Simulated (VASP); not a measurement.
# B17P16 (a cell with a defect) in VASP: single point with PBE

Aim: the single point of B17P16 (a cell with a defect) with PBE.

All numbers are computed with VASP 6.6.1; they aren't measurements. Logs are shortened: lines on timing, memory, paths and dates and some standing lists are left out, and cuts for length are marked.

## Step 1: The cell of the first run

The cell holds a defect, 33 atoms: a = 7.878 Å, b = 7.878 Å, c = 7.878 Å, α = 109.47°, β = 109.47°, γ = 109.47°.

## Step 2: Single point, PBE, collinear spin

File INCAR:

```
PREC     = Accurate       # precision mode
ENCUT    = 520            # plane-wave cutoff, eV
EDIFF    = 1E-7           # SCF threshold, eV
ISMEAR   = 0              # smearing method
SIGMA    = 0.02           # smearing width, eV
LREAL    = Auto         
LASPH    = True           # aspherical terms in the spheres
NELM     = 150            # most SCF steps
ALGO     = Normal         # electronic algorithm
ISIF     = 2              # what is computed and relaxed
LWAVE    = False          # write WAVECAR
LCHARG   = False          # write CHGCAR
ISPIN    = 2              # spin polarisation
MAGMOM   = 0 0 0 0 0 0 0 0 0 0 0 0 0 0 0 0 0.13 0 0 0 0 0 0 0 0 0 0 0 0 0 0 0 0 # initial moments
LORBIT   = 11             # projections on sites
GGA      = PE             # functional
NBANDS   = 92             # bands
```

File KPOINTS:

```
Automatic mesh
0
Gamma
  2 2 2
  0.5 0.5 0.5
```

File POSCAR:

```
B17P16
1.0
    4.5481927936      4.5481927936     -4.5481927936
   -4.5481927936     -4.5481927936     -4.5481927936
   -4.5481927936      4.5481927936      4.5481927936
B P
17 16
Direct
    0.2482443140      0.5232326570      0.2789631086
    0.5017528068      0.2610121325      0.2533518372
    0.7435137765     -0.0003573947      0.2474098067
    0.7550838665      0.5056607326      0.7519117274
   -0.0049741735      0.5000979737      0.5065956094
    0.2483810716      0.2510364120      0.4967126730
    0.5043555988      0.0099380132      0.5099310001
    0.7435126771      0.7474147764      0.4996346028
   -0.0052353761      0.7543440122      0.2543351948
    0.5190237325      0.4906057419     -0.0093941708
    0.7550868347      0.2519167617      0.0056511457
   -0.0134264317      0.2309590969      0.7309530732
    0.2483809617      0.9967220401      0.7510256612
    0.5017470902      0.7533564771      0.7610040201
   -0.0049786808      0.0066061404      0.0000881669
    0.2482384875      0.7789947922      0.0232188926
    0.2688597550      0.6407658233      0.1407371079
    0.2559143934      0.4408530137     -0.0591073229
    0.5044325525      0.2441276240     -0.0002561457
    0.7489620943      0.0029619457      0.0035542689
    0.7489630837      0.5035619869      0.5029543829
   -0.0063433986      0.5064268611      0.2615834583
    0.2481486716      0.2587387020      0.2472284160
    0.5044328823      0.0173834979      0.2617926623
    0.7441241288      0.7507739128      0.2507678438
   -0.0063483457      0.7615988717      0.0064192529
    0.5044250770      0.4997490439      0.7441253380
    0.7558999049      0.2582567524      0.7582486400
   -0.0059253205      0.2459780292      0.4919666121
    0.2488425736      0.0019297775      0.5019202359
    0.5044315631      0.7617985115      0.5173732968
   -0.0059304874     -0.0080309920      0.7459662890
    0.2481459233      0.7472413009      0.7587301499
```

Potentials or basis: VASP PAW PBE potentials, release 64 (B, P).

Launch:

```sh
cat potpaw_PBE.64/B/POTCAR potpaw_PBE.64/P/POTCAR > POTCAR
mpirun -np 1 vasp_std > vasp.out
```

OUTCAR:

```text
PREC = Accurate
   ENCUT = 520
   EDIFF = 1E-7
   ISMEAR = 0
   LREAL = Auto
   LASPH = True
   NELM = 150
   ISIF = 2
   ISPIN = 2
   LORBIT = 11
   GGA = PE

 ion  position               nearest neighbor table
   1  0.248  0.523  0.279-  17 1.66  22 1.92  31 1.93  23 2.01  18 2.55
   2  0.502  0.261  0.253-  21 1.94  24 1.95  19 1.97  23 1.98
   3  0.744  1.000  0.247-  20 1.94  29 1.95  25 1.97  24 1.97
   4  0.755  0.506  0.752-  27 1.94  21 1.94  28 1.97  26 1.97
   5  0.995  0.500  0.507-  21 1.94  22 1.94  29 1.96  33 1.98
   6  0.248  0.251  0.497-  27 1.98  30 1.98  29 1.98  23 1.99
   7  0.504  0.010  0.510-  28 1.96  30 1.97  31 1.98  24 1.98
   8  0.744  0.747  0.500-  21 1.94  32 1.95  25 1.97  31 1.97
   9  0.995  0.754  0.254-  25 1.96  30 1.97  26 1.97  22 1.97
  10  0.519  0.491  0.991-  18 1.85  19 1.93  27 1.93  25 1.97
  11  0.755  0.252  0.006-  19 1.94  20 1.94  28 1.97  22 1.97
  12  0.987  0.231  0.731-  18 1.86  32 1.94  29 1.94  28 1.97
  13  0.248  0.997  0.751-  19 1.98  30 1.98  32 1.98  33 1.99
  14  0.502  0.753  0.761-  20 1.94  31 1.95  27 1.97  33 1.98
  15  0.995  0.007  0.000-  20 1.94  26 1.94  32 1.96  23 1.98
  16  0.248  0.779  0.023-  17 1.66  26 1.92  24 1.93  33 2.01  18 2.55
  17  0.269  0.641  0.141-  16 1.66   1 1.66  18 1.76  24 2.53  31 2.53
  18  0.256  0.441  0.941-  17 1.76  10 1.85  12 1.86   1 2.55  16 2.55  19 2.89  27 2.89  32 2.92
                            29 2.92
  19  0.504  0.244  1.000-  10 1.93  11 1.94   2 1.97  13 1.98  18 2.89
  20  0.749  0.003  0.004-  15 1.94  11 1.94  14 1.94   3 1.94
  21  0.749  0.504  0.503-   5 1.94   4 1.94   2 1.94   8 1.94
  22  0.994  0.506  0.262-   1 1.92   5 1.94   9 1.97  11 1.97
  23  0.248  0.259  0.247-  15 1.98   2 1.98   6 1.99   1 2.01
  24  0.504  0.017  0.262-  16 1.93   2 1.95   3 1.97   7 1.98  17 2.53
  25  0.744  0.751  0.251-   9 1.96   8 1.97   3 1.97  10 1.97
  26  0.994  0.762  0.006-  16 1.92  15 1.94   9 1.97   4 1.97
  27  0.504  0.500  0.744-  10 1.93   4 1.94  14 1.97   6 1.98  18 2.89
  28  0.756  0.258  0.758-   7 1.96  11 1.97   4 1.97  12 1.97
  29  0.994  0.246  0.492-  12 1.94   3 1.95   5 1.96   6 1.98  18 2.92
  30  0.249  0.002  0.502-   9 1.97   7 1.97  13 1.98   6 1.98
  31  0.504  0.762  0.517-   1 1.93  14 1.95   8 1.97   7 1.98  17 2.53
  32  0.994  0.992  0.746-  12 1.94   8 1.95  15 1.96  13 1.98  18 2.92
  33  0.248  0.747  0.759-   5 1.98  14 1.98  13 1.99  16 2.01

  LATTYP: Found a body centered cubic cell.
 ALAT       =     9.0963855872

  Lattice vectors:

 A1 = (   4.5481927936,   4.5481927936,  -4.5481927936)
 A2 = (  -4.5481927936,  -4.5481927936,  -4.5481927936)
 A3 = (  -4.5481927936,   4.5481927936,   4.5481927936)

Analysis of symmetry for initial positions (statically):
=====================================================================
 Subroutine PRICEL returns:
 Original cell was already a primitive cell.

 Routine SETGRP: Setting up the symmetry group for a
 body centered cubic supercell.

 Subroutine GETGRP returns: Found  1 space group operations
 (whereof  1 operations were pure point group operations)
 out of a pool of 48 trial point group operations.

The static configuration has the point symmetry C_1 .

Analysis of symmetry for dynamics (positions and initial velocities):
=====================================================================
 Subroutine PRICEL returns:
 Original cell was already a primitive cell.

 Routine SETGRP: Setting up the symmetry group for a
 body centered cubic supercell.

 Subroutine GETGRP returns: Found  1 space group operations
 (whereof  1 operations were pure point group operations)
 out of a pool of 48 trial point group operations.

The dynamic configuration has the point symmetry C_1 .

Analysis of structural, dynamic, and magnetic symmetry:
=====================================================================
 Subroutine PRICEL returns:
 Original cell was already a primitive cell.

 Routine SETGRP: Setting up the symmetry group for a
 body centered cubic supercell.

 Subroutine GETGRP returns: Found  1 space group operations
 (whereof  1 operations were pure point group operations)
 out of a pool of 48 trial point group operations.

The overall configuration has the point symmetry C_1 .

 Subroutine INISYM returns: Found  1 space group operations
 (whereof  1 operations are pure point group operations),
 and found     1 'primitive' translations

----------------------------------------------------------------------------------------

                                     Primitive cell

  volume of cell :     376.3367
[... 124 lines left out ...]
   ISPIN  =      2    spin polarized calculation?
   LNONCOLLINEAR =      F non collinear calculations
   LSORBIT =      F    spin-orbit coupling
   LASPH  =      T    aspherical Exc in radial PAW
   ENCUT  =  520.0 eV  38.22 Ry    6.18 a.u.  14.65 14.65 14.65*2*pi/ulx,y,z
   NELM   =    150;   NELMIN=  2; NELMDL= -5     # of ELM steps
   EDIFF  = 0.1E-06   stopping-criterion for ELM
   LREAL  =      T    real-space projection
   EDIFFG = 0.1E-05   stopping-criterion for IOM
   NSW    =      0    number of steps for IOM
   IBRION =     -1    ionic relax: 0-MD 1-quasi-New 2-CG
   NFREE  =      0    steps in history (QN), initial steepest desc. (CG)
   ISIF   =      2    stress and relaxation
   ISYM   =      2    0-nonsym 1-usesym 2-fastsym
   POTIM  = 0.5000    time-step for ionic-motion
   TEBEG  =    0.0;   TEEND  =   0.0 temperature during run
   PSTRESS=    0.0 pullay stress
   NELECT =     131.0000    total number of electrons
   NUPDOWN=      -1.0000    fix difference up-down
   EMIN   =  10.00;   EMAX   =-10.00  energy-range for DOS
   EFERMI =   0.00;   METHOD = LEGACY
   ISMEAR =     0;   SIGMA  =   0.02  broadening in eV -4-tet -1-fermi 0-gaus
   EFERMI_NEDOS =   21; number of points for ismear=-14 and -15
   IALGO  =     38    algorithm
   IMIX   =      4    mixing-type and parameters
     AMIX     =   0.40;   BMIX     =  1.00
     AMIX_MAG =   1.60;   BMIX_MAG =  1.00
  volume/ion in A,a.u.               =      11.40        76.96
  Fermi-wavevector in a.u.,A,eV,Ry     =   1.151613  2.176232 18.044203  1.326212
  Thomas-Fermi vector in A             =   2.288269
   LORBIT       =     11    0 simple, 1 ext, 2 COOP (PROOUT), +10 PAW based schemes
   GGA     = PE    functional components
   LHFCALC =     F    Hartree Fock is set to
   AEXX    =    0.0000 exact exchange contribution
   IVDW    =     0    specifies the selected vdW correction
   LEPSILON=     F    determine dielectric tensor
   LRPA    =     F    only Hartree local field effects (RPA)
 spin polarized calculation
 Gauss-broadening in eV      SIGMA  =   0.02
  energy-cutoff  :      520.00
  volume of cell :      376.34
 maximum number of plane-waves:     10168
 NGX is ok and might be reduce to    60

 number of electron     130.9999998 magnetization      -0.0000019

 number of electron     130.9999998 magnetization       0.0000006

 Free energy of the ion-electron system (eV)
  ---------------------------------------------------
  ext. energy  EPLUGINS =         0.00000000
  ---------------------------------------------------
  free energy    TOTEN  =      -207.86887567 eV

  energy without entropy =     -207.86887567  energy(sigma->0) =     -207.86887567

 E-fermi :   8.0872     XC(G=0): -10.9859

 val. band max:        7.9962451418   @ k =   0.2500  -0.2500   0.2500
 cond. band min:       8.1810005033   @ k =   0.2500   0.2500   0.2500
 fundamental gap:      0.1847553615
 Fermi energy:         8.0872347517

 spin component 1

 k-point     1 :       0.2500    0.2500    0.2500
  band No.  band energies     occupation
      1      -7.1682      1.00000
      2      -6.9541      1.00000
      3      -6.8991      1.00000
      4      -6.8975      1.00000
      5      -4.7685      1.00000
      6      -4.4575      1.00000
[... 309 lines left out ...]
     76      10.8452      0.00000
     77      11.1615      0.00000
 Fermi energy:         8.0872347517

 spin component 2

 k-point     1 :       0.2500    0.2500    0.2500
  band No.  band energies     occupation
      1      -7.1682      1.00000
      2      -6.9541      1.00000
      3      -6.8991      1.00000
      4      -6.8975      1.00000
      5      -4.7685      1.00000
      6      -4.4575      1.00000
[... 309 lines left out ...]
     76      10.8452      0.00000
     77      11.1615      0.00000
 [bands above 77 left out]

------------------------ aborting loop because EDIFF is reached ----------------------------------------

  FORCE on cell =-STRESS in cart. coord.  units (eV):
  Direction    XX          YY          ZZ          XY          YZ          ZX
  --------------------------------------------------------------------------------------
  -------------------------------------------------------------------------------------
  Total       24.3935802      4.6493055      4.6484784      0.8091263     -1.6722338     -0.8022739
  in kB      103.8507266     19.7934765     19.7899553      3.4446912     -7.1191966     -3.4155188
  external PRESSURE =      47.8113861 kB  Pullay stress =       0.0000000 kB

 VOLUME and BASIS-vectors are now :
 -----------------------------------------------------------------------------
  energy-cutoff  :      520.00
  volume of cell :      376.34
      direct lattice vectors                 reciprocal lattice vectors
     4.548192794  4.548192794 -4.548192794     0.000000000  0.109933774 -0.109933774
    -4.548192794 -4.548192794 -4.548192794    -0.109933774  0.000000000 -0.109933774
    -4.548192794  4.548192794  4.548192794    -0.109933774  0.109933774  0.000000000

 POSITION                                       TOTAL-FORCE (eV/Angst)
 -----------------------------------------------------------------------------------
     -2.51948      0.01808     -2.24005        -0.121246      0.088341     -0.058172
     -0.05736      2.24723     -2.31691        -0.030469      0.031301     -0.034676
     -2.29019     -0.03966     -6.80294        -0.020043     -0.028388     -0.000032
     -2.28541      4.55426     -2.31427        -0.011323      0.038014     -0.043674
     -0.05307      4.55512     -4.49602        -0.028937      0.024599     -0.009945
     -2.27122      2.24707     -0.01230         0.002506      0.009599     -0.025891
[... 25 lines left out ...]
     -3.38325      3.40235     -5.64009         0.043725      0.006394      0.032140
     -5.72083      1.18087     -1.07636        -0.039022      0.050155      0.007489
 -----------------------------------------------------------------------------------
    total drift:                               -0.008096      0.001910     -0.004052

  FREE ENERGIE OF THE ION-ELECTRON SYSTEM (eV)
  ---------------------------------------------------
  free  energy   TOTEN  =      -207.8688756740 eV

  energy  without entropy=     -207.8688756740  energy(sigma->0) =     -207.86887567

 total charge

# of ion       s       p       d       tot
------------------------------------------
    1        0.681   1.317   0.000   1.999
    2        0.674   1.279   0.000   1.953
    3        0.673   1.281   0.000   1.954
    4        0.675   1.288   0.000   1.962
    5        0.673   1.285   0.000   1.959
    6        0.667   1.247   0.000   1.914
[... 25 lines left out ...]
   32        0.996   1.568   0.000   2.564
   33        0.998   1.548   0.000   2.546
--------------------------------------------------
tot         27.540  46.975   0.000  74.515

 magnetization (x)

# of ion       s       p       d       tot
------------------------------------------
    1        0.000  -0.000   0.000  -0.000
    2        0.000   0.000   0.000   0.000
    3        0.000   0.000   0.000   0.000
    4        0.000   0.000   0.000   0.000
    5        0.000   0.000   0.000   0.000
    6        0.000   0.000   0.000   0.000
[... 25 lines left out ...]
   32        0.000   0.000   0.000   0.000
   33        0.000   0.000   0.000   0.000
--------------------------------------------------
tot          0.000   0.000   0.000   0.000
```

Run time: 16 min. Hardware: 1 thread of Oxide Virtual Turin-like, shared host; peak memory 0.69 GiB.

Results:

```yaml
Free_energy: -207.8689 eV
Pressure: 4.8 GPa
Largest_force: 0.755 eV/Å
Net_moment: 0.00 μB per cell
Valence_electrons_inside_the_program's_atomic_spheres: B 2.00, 1.95, 1.96, 1.91, 1.93, 1.94, 2.02, 2.05 (each value once); P 2.66, 2.57, 2.59, 2.56, 2.55 (each value once)
```

Forces on the atoms (eV/Å):
```
B   -0.121  0.088 -0.058
B   -0.030  0.031 -0.035
B   -0.020 -0.028  0.000
B   -0.011  0.038 -0.044
B   -0.029  0.025 -0.010
B    0.003  0.010 -0.026
B   -0.048  0.035 -0.035
B   -0.020  0.000  0.028
B   -0.055  0.002 -0.002
B   -0.001  0.032 -0.032
B   -0.011  0.044 -0.038
B    0.162 -0.068  0.068
B    0.002  0.026 -0.010
B   -0.030  0.035 -0.031
B   -0.029  0.010 -0.025
B   -0.121  0.059 -0.088
B    0.379 -0.462  0.462
P    0.386 -0.099  0.098
P   -0.011  0.040 -0.029
P   -0.026  0.016 -0.002
P   -0.027  0.002 -0.016
P   -0.042  0.048 -0.037
P   -0.039 -0.008 -0.050
P   -0.094 -0.017 -0.019
P   -0.046 -0.008  0.008
P   -0.042  0.036 -0.048
P   -0.010  0.029 -0.040
P    0.005  0.018 -0.017
P    0.044 -0.032 -0.006
P   -0.028  0.023 -0.023
P   -0.093  0.019  0.016
P    0.044  0.006  0.032
P   -0.039  0.050  0.007
```

Levels at points of the mesh, in eV from the Fermi level:
Spin up:
| k point | band 62 | band 63 | band 64 | band 65 | band 66 | band 67 | band 68 | band 69 |
| --- | --- | --- | --- | --- | --- | --- | --- | --- |
| (0.25, 0.25, 0.25) | -1.77 | -1.70 | -1.67 | -0.90 | 0.09 | 0.59 | 1.53 | 1.68 |
Spin down:
| k point | band 63 | band 64 | band 65 | band 66 | band 67 | band 68 |
| --- | --- | --- | --- | --- | --- | --- |
| (0.25, 0.25, 0.25) | -1.70 | -1.67 | -0.90 | 0.09 | 0.59 | 1.53 |

Caveat: the k points lie up to 0.49 Å⁻¹ apart.
